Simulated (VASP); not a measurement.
# Hf3C2 (R-3m) in VASP: a series of runs

Runs on Hf3C2. Level: PBE. Tasks: single point, relaxation of cell and atoms.

Program: VASP 6.6.1. These are calculated values, not measurements. Logs are shortened: lines on timing, memory, paths and dates and some standing lists are left out, and cuts for length are marked.

## (1) The cell of the first run

Symmetry: R-3m, No. 166, trigonal system. The conventional cell has a = 5.073 Å, b = 5.073 Å, c = 11.627 Å, α = 90.00°, β = 90.00°, γ = 120.00°. Within 2.7 Å of Hf (site symmetry 3m) lie 1 C at 2.03 Å. Within 3.1 Å of Hf (site symmetry -3m) lie 2 C at 2.33 Å and 6 Hf at 2.97 Å. C (site symmetry 3m) has 2 Hf at 2.03 to 2.33 Å within 2.7 Å.

The cell was generated, and may not be a known phase.

## (2) Single point, PBE

Input file INCAR:

```
SYSTEM = Hf3C2
PREC = Accurate
ENCUT = 520
EDIFF = 1E-7
ISMEAR = 0
SIGMA = 0.1
LREAL = .FALSE.
LASPH = .TRUE.
NELM = 80
ALGO = Normal
ISIF = 2
LWAVE = .FALSE.
LCHARG = .TRUE.
GGA = PE
LELF = .TRUE.
LVHAR = .TRUE.
NBANDS = 27
```

Input file KPOINTS:

```
Automatic mesh
0
G
  6 6 6
  0 0 0
```

Input file POSCAR:

```
Hf3C2
1.0
    2.5366965333      1.4645624264      3.8757961470
   -2.5366965333      1.4645624264      3.8757961470
    0.0000000000     -2.9291248527      3.8757961470
Hf C
3 2
Direct
    0.6247040583      0.6247040583      0.6247040583
    0.3752959417      0.3752959417      0.3752959417
    0.0000000000      0.0000000000      0.0000000000
    0.2004198727      0.2004198727      0.2004198727
    0.7995801273      0.7995801273      0.7995801273
```

Potentials or basis: VASP PAW PBE potentials, release 64 (Hf_pv, C).

Command:

```bash
> cat potpaw_PBE.64/Hf_pv/POTCAR potpaw_PBE.64/C/POTCAR > POTCAR
> mpirun -np 1 vasp_std > vasp.out
```

OUTCAR:

```text
SYSTEM = Hf3C2
   PREC = Accurate
   ENCUT = 520
   EDIFF = 1E-7
   ISMEAR = 0
   LREAL = .FALSE.
   LASPH = .TRUE.
   NELM = 80
   ISIF = 2
   GGA = PE

 ion  position               nearest neighbor table
   1  0.625  0.625  0.625-   5 2.03   2 2.90   3 2.97   3 2.97   3 2.97   2 3.09   2 3.09   2 3.09

   2  0.375  0.375  0.375-   4 2.03   1 2.90   3 2.97   3 2.97   3 2.97   1 3.09   1 3.09   1 3.09

   3  0.000  0.000  0.000-   4 2.33   5 2.33   1 2.97   1 2.97   2 2.97   2 2.97   1 2.97   2 2.97

   4  0.200  0.200  0.200-   2 2.03   3 2.33
   5  0.800  0.800  0.800-   1 2.03   3 2.33

  LATTYP: Found a trigonal (rhomboedric) cell.
 ALAT       =     4.8581445199
 COS(alpha) =     0.4547117163

  Lattice vectors:

 A1 = (   2.5366965333,   1.4645624264,   3.8757961470)
 A2 = (  -2.5366965333,   1.4645624264,   3.8757961470)
 A3 = (   0.0000000000,  -2.9291248527,   3.8757961470)

Analysis of symmetry for initial positions (statically):
=====================================================================
 Subroutine PRICEL returns:
 Original cell was already a primitive cell.

 Routine SETGRP: Setting up the symmetry group for a
 trigonal (rhombohedral) supercell.

 Subroutine GETGRP returns: Found 12 space group operations
 (whereof 12 operations were pure point group operations)
 out of a pool of 12 trial point group operations.

The static configuration has the point symmetry D_3d.

Analysis of symmetry for dynamics (positions and initial velocities):
=====================================================================
 Subroutine PRICEL returns:
 Original cell was already a primitive cell.

 Routine SETGRP: Setting up the symmetry group for a
 trigonal (rhombohedral) supercell.

 Subroutine GETGRP returns: Found 12 space group operations
 (whereof 12 operations were pure point group operations)
 out of a pool of 12 trial point group operations.

The dynamic configuration has the point symmetry D_3d.

 Subroutine INISYM returns: Found 12 space group operations
 (whereof 12 operations are pure point group operations),
 and found     1 'primitive' translations

----------------------------------------------------------------------------------------

                                     Primitive cell

  volume of cell :      86.3950

  direct lattice vectors                    reciprocal lattice vectors
     2.536696533  1.464562426  3.875796147     0.197106746  0.113799633  0.086003835
    -2.536696533  1.464562426  3.875796147    -0.197106746  0.113799633  0.086003835
     0.000000000 -2.929124853  3.875796147     0.000000000 -0.227599266  0.086003835

  length of vectors
     4.858144520  4.858144520  4.858144520     0.243306567  0.243306567  0.243306567

  position of ions in fractional coordinates (direct lattice)
     0.624704058  0.624704058  0.624704058
     0.375295942  0.375295942  0.375295942
     0.000000000  0.000000000  0.000000000
     0.200419873  0.200419873  0.200419873
     0.799580127  0.799580127  0.799580127

  ion indices of the primitive-cell ions
   primitive index   ion index
                 1           1
                 2           2
                 3           3
                 4           4
                 5           5

----------------------------------------------------------------------------------------

 KPOINTS: Automatic mesh

Automatic generation of k-mesh.
 Grid dimensions read from file:
 generate k-points for:    6    6    6

 Generating k-lattice:

  Cartesian coordinates                     Fractional coordinates (reciprocal lattice)
     0.032851124  0.018966606  0.014333973     0.166666667  0.000000000 -0.000000000
    -0.032851124  0.018966606  0.014333973     0.000000000  0.166666667 -0.000000000
     0.000000000 -0.037933211  0.014333973     0.000000000  0.000000000  0.166666667

  Length of vectors
     0.040551095  0.040551095  0.040551095

  Shift w.r.t. Gamma in fractional coordinates (k-lattice)
     0.000000000  0.000000000  0.000000000

 Subroutine IBZKPT returns following result:
 ===========================================

 Found     32 irreducible k-points:

 Following reciprocal coordinates:
            Coordinates               Weight
  0.000000  0.000000  0.000000      1.000000
  0.166667 -0.000000  0.000000      6.000000
  0.333333 -0.000000  0.000000      6.000000
  0.500000 -0.000000  0.000000      3.000000
  0.166667  0.166667  0.000000      6.000000
  0.333333  0.166667  0.000000     12.000000
[... 16 lines left out ...]
  0.500000  0.500000  0.166667      6.000000
 -0.333333  0.500000  0.166667     12.000000
 [... further k-points ...]
   k-points           NKPTS =     32   k-points in BZ     NKDIM =     32   number of bands    NBANDS=     27
   number of dos      NEDOS =    301   number of ions     NIONS =      5
   total plane-waves  NPLWV =  46656
   dimension x,y,z NGX =    36 NGY =   36 NGZ =   36
   dimension x,y,z NGXF=    72 NGYF=   72 NGZF=   72
   ions per type =               3   2
   NGX,Y,Z   is equivalent  to a cutoff of  12.32, 12.32, 12.32 a.u.
   NGXF,Y,Z  is equivalent  to a cutoff of  24.64, 24.64, 24.64 a.u.
 SYSTEM =  Hf3C2
   PREC   = accura    normal or accurate (medium, high low for compatibility)
   ISTART =      0    job   : 0-new  1-cont  2-samecut
   ICHARG =      2    charge: 1-file 2-atom 10-const
   ISPIN  =      1    spin polarized calculation?
   LNONCOLLINEAR =      F non collinear calculations
   LSORBIT =      F    spin-orbit coupling
   LASPH  =      T    aspherical Exc in radial PAW
   ENCUT  =  520.0 eV  38.22 Ry    6.18 a.u.   9.03  9.03  9.03*2*pi/ulx,y,z
   NELM   =     80;   NELMIN=  2; NELMDL= -5     # of ELM steps
   EDIFF  = 0.1E-06   stopping-criterion for ELM
   LREAL  =      F    real-space projection
   EDIFFG = 0.1E-05   stopping-criterion for IOM
   NSW    =      0    number of steps for IOM
   IBRION =     -1    ionic relax: 0-MD 1-quasi-New 2-CG
   NFREE  =      0    steps in history (QN), initial steepest desc. (CG)
   ISIF   =      2    stress and relaxation
   ISYM   =      2    0-nonsym 1-usesym 2-fastsym
   POTIM  = 0.5000    time-step for ionic-motion
   TEBEG  =    0.0;   TEEND  =   0.0 temperature during run
   PSTRESS=    0.0 pullay stress
   NELECT =      38.0000    total number of electrons
   NUPDOWN=      -1.0000    fix difference up-down
   EMIN   =  10.00;   EMAX   =-10.00  energy-range for DOS
   EFERMI =   0.00;   METHOD = LEGACY
   ISMEAR =     0;   SIGMA  =   0.10  broadening in eV -4-tet -1-fermi 0-gaus
   EFERMI_NEDOS =   21; number of points for ismear=-14 and -15
   IALGO  =     38    algorithm
   IMIX   =      4    mixing-type and parameters
     AMIX     =   0.40;   BMIX     =  1.00
     AMIX_MAG =   1.60;   BMIX_MAG =  1.00
  volume/ion in A,a.u.               =      17.28       116.60
  Fermi-wavevector in a.u.,A,eV,Ry     =   1.245011  2.352730 21.089741  1.550052
  Thomas-Fermi vector in A             =   2.379252
   LORBIT       =      0    0 simple, 1 ext, 2 COOP (PROOUT), +10 PAW based schemes
   GGA     = PE    functional components
   LHFCALC =     F    Hartree Fock is set to
   AEXX    =    0.0000 exact exchange contribution
   IVDW    =     0    specifies the selected vdW correction
   LEPSILON=     F    determine dielectric tensor
   LRPA    =     F    only Hartree local field effects (RPA)
 non-spin polarized calculation
 Gauss-broadening in eV      SIGMA  =   0.10
  energy-cutoff  :      520.00
  volume of cell :       86.39
 maximum number of plane-waves:      2354
   NGX = 19   NGY = 19   NGZ = 19

 number of electron      37.9999999 magnetization

 Free energy of the ion-electron system (eV)
  ---------------------------------------------------
  ext. energy  EPLUGINS =         0.00000000
  ---------------------------------------------------
  free energy    TOTEN  =       -42.35835645 eV

  energy without entropy =      -42.33428213  energy(sigma->0) =      -42.34631929

 E-fermi :   4.2942     XC(G=0): -11.0743

 val. band max:        4.2865313943   @ k =  -0.1667   0.3333   0.1667
 cond. band min:       4.2980066900   @ k =   0.5000   0.3333   0.1667
 fundamental gap:      0.0114752957
 Fermi energy:         4.2941979060

 k-point     1 :       0.0000    0.0000    0.0000
  band No.  band energies     occupation
      1     -26.3236      2.00000
      2     -26.3236      2.00000
      3     -26.1736      2.00000
      4     -26.0447      2.00000
      5     -26.0447      2.00000
      6     -25.9200      2.00000
[... 19 lines left out ...]
     26       8.8988      0.00000
     27       8.8988      0.00000

 k-point     2 :       0.1667   -0.0000    0.0000
  band No.  band energies     occupation
      1     -26.3788      2.00000
      2     -26.3504      2.00000
      3     -26.1786      2.00000
      4     -25.9813      2.00000
      5     -25.9708      2.00000
      6     -25.8788      2.00000
[... 19 lines left out ...]
     26       8.6625      0.00000
     27       8.7533      0.00000

 k-point     3 :       0.3333   -0.0000    0.0000
  band No.  band energies     occupation
      1     -26.4536      2.00000
      2     -26.3401      2.00000
      3     -26.1672      2.00000
      4     -25.9434      2.00000
      5     -25.8477      2.00000
      6     -25.8420      2.00000
[... 19 lines left out ...]
     26       7.9700      0.00000
     27       8.3957      0.00000

 k-point     4 :       0.5000   -0.0000    0.0000
  band No.  band energies     occupation
      1     -26.4830      2.00000
      2     -26.3156      2.00000
      3     -26.0577      2.00000
      4     -26.0548      2.00000
      5     -25.9344      2.00000
      6     -25.7527      2.00000
[... 19 lines left out ...]
     26       8.2559      0.00000
     27       8.2668      0.00000
[... 516 lines left out ...]
      4     -25.9698      2.00000
      5     -25.9430      2.00000
      6     -25.7358      2.00000
[... 19 lines left out ...]
     26       8.1029      0.00000
     27       8.1742      0.00000

 k-point    23 :       0.5000    0.5000    0.1667
  band No.  band energies     occupation
      1     -26.4809      2.00000
      2     -26.3300      2.00000
      3     -26.1796      2.00000
      4     -25.9537      2.00000
      5     -25.8398      2.00000
      6     -25.8390      2.00000
[... 19 lines left out ...]
     26       7.4828      0.00000
     27       7.8445      0.00000

 k-point    24 :      -0.3333    0.5000    0.1667
  band No.  band energies     occupation
      1     -26.4679      2.00000
      2     -26.3252      2.00000
      3     -26.1617      2.00000
      4     -25.9907      2.00000
      5     -25.9455      2.00000
      6     -25.7504      2.00000
[... 19 lines left out ...]
     26       7.8700      0.00000
     27       8.4054      0.00000

 [... further k-points ...]

------------------------ aborting loop because EDIFF is reached ----------------------------------------

  FORCE on cell =-STRESS in cart. coord.  units (eV):
  Direction    XX          YY          ZZ          XY          YZ          ZX
  --------------------------------------------------------------------------------------
  -------------------------------------------------------------------------------------
  Total       -0.2197125     -0.2197125      0.0842616      0.0000000      0.0000000      0.0000000
  in kB       -4.0745232     -4.0745232      1.5626148      0.0000000      0.0000000      0.0000000
  external PRESSURE =      -2.1954772 kB  Pullay stress =       0.0000000 kB

 VOLUME and BASIS-vectors are now :
 -----------------------------------------------------------------------------
  energy-cutoff  :      520.00
  volume of cell :       86.39
      direct lattice vectors                 reciprocal lattice vectors
     2.536696533  1.464562426  3.875796147     0.197106746  0.113799633  0.086003835
    -2.536696533  1.464562426  3.875796147    -0.197106746  0.113799633  0.086003835
     0.000000000 -2.929124853  3.875796147     0.000000000 -0.227599266  0.086003835

 POSITION                                       TOTAL-FORCE (eV/Angst)
 -----------------------------------------------------------------------------------
      0.00000      0.00000      7.26368        -0.000000     -0.000000     -0.012525
      0.00000      0.00000      4.36371        -0.000000      0.000000      0.012525
      0.00000      0.00000      0.00000         0.000000      0.000000     -0.000000
      0.00000      0.00000      2.33036        -0.000000     -0.000000     -0.040955
      0.00000      0.00000      9.29703        -0.000000      0.000000      0.040955
 -----------------------------------------------------------------------------------
    total drift:                               -0.000000     -0.000000     -0.000000

  FREE ENERGIE OF THE ION-ELECTRON SYSTEM (eV)
  ---------------------------------------------------
  free  energy   TOTEN  =       -42.3583564517 eV

  energy  without entropy=      -42.3342821266  energy(sigma->0) =      -42.34631929
```

Run time: 30 s. Hardware: 1 thread of Intel Xeon 6975P-C (Granite Rapids), shared host; peak memory 0.23 GiB.

What came out:

- Free energy: -42.3584 eV
- Pressure: -0.2 GPa
- Largest force: 0.041 eV/Å
- Band gap on the k mesh: zero (bands 19 and 20 overlap by 1.23 eV)

Forces on the atoms (eV/Å):
```
Hf   0.000  0.000 -0.013
Hf   0.000  0.000  0.013
Hf   0.000  0.000  0.000
C    0.000  0.000 -0.041
C    0.000  0.000  0.041
```

Levels at points of the mesh, in eV from the Fermi level:
```csv
k point,band 16,band 17,band 18,band 19,band 20,band 21,band 22,band 23
"(0.00, 0.00, 0.00)",-2.01,-2.01,-1.18,0.87,0.87,0.97,0.97,2.43
"(0.50, 0.00, 0.00)",-1.83,-1.32,-0.97,0.01,0.70,0.81,1.32,1.69
"(0.50, 0.50, 0.00)",-1.92,-1.25,-0.22,-0.19,0.12,0.46,0.94,1.65
"(0.50, 0.50, 0.50)",-1.44,-1.44,-1.22,-0.28,-0.28,2.27,2.27,2.57
```

Caveat: spin-orbit coupling is left out, which moves the levels of the heavy elements.

## (3) Single point, PBE

This run uses another cell than the first one, of 17.54 Å³/atom.

Input file INCAR:

```
SYSTEM = Hf3C2
PREC = Accurate
ENCUT = 520
EDIFF = 1E-7
ISMEAR = 0
SIGMA = 0.1
LREAL = .False.
LASPH = .True.
NELM = 80
ALGO = Normal
ISIF = 2
LWAVE = .False.
LCHARG = .False.
GGA = PE
NBANDS = 27
```

Input file KPOINTS:

```
regular mesh
0
Gamma
  6 6 6
  0 0 0
```

Input file POSCAR:

```
Hf3C2
1.0
    2.2867132500      1.3202345100      4.8426486400
   -2.2867132500      1.3202345100      4.8426486400
    0.0000000000     -2.6404690200      4.8426486400
Hf C
3 2
Direct
    0.5957440100      0.5957440100      0.5957440100
    0.4042559900      0.4042559900      0.4042559900
    0.0000000000      0.0000000000      0.0000000000
    0.2000460000      0.2000460000      0.2000460000
    0.7999540000      0.7999540000      0.7999540000
```

Potentials or basis: VASP PAW PBE potentials, release 64 (Hf_pv, C).

Command:

```bash
> cat potpaw_PBE.64/Hf_pv/POTCAR potpaw_PBE.64/C/POTCAR > POTCAR
> mpirun -np 1 vasp_std > vasp.out
```

Wall time 51 s (1 thread of Intel Xeon 6975P-C (Granite Rapids), shared host); peak memory 0.28 GiB.

The run converged. Its results:

* Free energy: -38.8540 eV
* Pressure: -11.8 GPa
* Largest force: 1.254 eV/Å
* Band gap on the k mesh: zero (bands 19 and 20 overlap by 0.22 eV)

Forces in eV/Å, atoms in the order of the input:
```
Hf   0.000  0.000  0.601
Hf   0.000  0.000 -0.601
Hf   0.000  0.000  0.000
C    0.000  0.000  1.254
C    0.000  0.000 -1.254
```

Stress tensor (GPa, compression positive):
```
 -6.16   0.00   0.00
  0.00  -6.16   0.00
  0.00   0.00 -23.14
```

Levels at points of the mesh, in eV from the Fermi level:
```tsv
k point	band 17	band 18	band 19	band 20	band 21	band 22
(0.00, 0.00, 0.00)	-1.41	-0.56	-0.56	-0.07	0.43	1.62
(0.50, 0.00, 0.00)	-0.86	-0.34	-0.19	0.84	1.16	1.52
(0.50, 0.50, 0.00)	-0.95	-0.24	-0.12	0.26	0.57	0.69
(0.50, 0.50, 0.50)	-1.82	-0.83	-0.83	0.35	0.35	0.36
```

Caveat: the stress differs along the axes, from -23 to -6 GPa; spin-orbit coupling is left out, which moves the levels of the heavy elements; forces of over 1 eV/Å act on the atoms, so gaps and moduli don't describe the material at rest.

[end of part 1 of 2]
